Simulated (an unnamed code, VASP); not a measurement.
# One calculation of GaP2, two programs

```
CELL_PARAMETERS angstrom
0.00000 0.00000 4.61895
3.68908 -3.68908 -2.30947
7.37817 7.37817 0.00000
ATOMIC_POSITIONS crystal
Ga 0.00000 0.50000 0.25000
Ga 0.50000 0.50000 0.75000
Ga 0.50000 0.00000 0.50000
Ga 0.00000 0.00000 0.00000
P 0.21706 0.18412 0.34206
P 0.71706 0.18412 0.84206
P 0.78294 0.81588 0.34206
P 0.28294 0.81588 0.84206
P 0.53294 0.81588 0.15794
P 0.03294 0.81588 0.65794
P 0.46706 0.18412 0.15794
P 0.96706 0.18412 0.65794
```

Alike in both runs: task single point; functional PBE; k mesh 6 × 6 × 2; occupations gaussian, width 0.2 eV; no spin polarisation.

|  | VASP | unnamed code |
| --- | --- | --- |
| version | VASP 6.6.1 | unnamed code |
| potentials or method | VASP PAW PBE potentials, release 64 (Ga_d, P) | scalar-relativistic, plane waves, PAW |
| plane-wave cutoff (eV) | 520 | 420 |
| valence electrons in the cell | 92 | 92 |

|  | VASP | unnamed code | unnamed code less VASP |
| --- | --- | --- | --- |
| gap on the k mesh at the Fermi level (eV) | none | none | - |
| pressure (GPa) | -0.2 | -0.1 | +0.08 |
| traceless stress, the component that is largest in VASP (GPa) | 0.08 | 0.09 | +0.002 |
| rms of the force components (eV/Å) | 0.030 | 0.013 | -0.0169 |

Atom by atom the forces differ by 0.020 eV/Å (rms over components). A gap of «none» marks a metal or a gap that the smearing closes. The functional is the same, so the differences come from potentials, cutoffs and numerics.

How long it took:

|  | VASP | unnamed code |
| --- | --- | --- |
| wall time | not given | 17 s |
| run on | 1 core | 1 thread |
| processor | Intel Xeon 8259CL | Intel Xeon 6975P-C (Granite Rapids) |
| launch command | `mpirun -np 1 vasp_std > vasp.out` | `dft run input.yaml --threads 1 --pin off --max-ram 2560MiB --backend cpu --events-out ev --progress --plain --runs-dir out` |

Each run was timed once on a shared host, so it is rough. A time includes anything else that the run computed. The unnamed code was a development build.
